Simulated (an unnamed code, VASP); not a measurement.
## Mn: VASP beside the unnamed code

```
Mn
1.0
     0.00000    2.54057    2.54057
     2.54057    0.00000    2.54057
     2.54057    2.54057    0.00000
Mn
2
Direct
  0.12500 0.12500 0.12500
  0.87500 0.87500 0.87500
```

Alike in both runs: task single point; functional BLYP; k mesh 12 × 12 × 12; occupations fermi-dirac, width 0.05 eV; collinear spin.

|  | VASP | unnamed code |
| --- | --- | --- |
| version | VASP 6.6.1 | unnamed code |
| potentials or method | VASP PAW PBE potentials, release 64 (Mn_pv) | plane waves (420 eV) with PAW, scalar-relativistic |
| plane-wave cutoff (eV) | 520 | 420 |
| valence electrons in the cell | 26 | 30 |

The unnamed code gave:

* pressure (GPa): 4.4
* net moment per atom (μB): 0.00
* size of the moment on the site where the two differ most (μB): 1.74

**Question.** Which values does VASP return?

**Answer.** Pressure (GPa): 4.8; net moment per atom (μB): 0.00; size of the moment on the site where the two differ most (μB): 1.89.

VASP's potentials were made for PBE, not for BLYP. Site moments also hang on the region over which each program counts them. With one functional, cell and mesh, what is left measures potentials, basis and numerics. VASP's potentials hold 26 valence electrons a cell and the unnamed code's 30, so a difference there can come from the potentials and not from the codes.
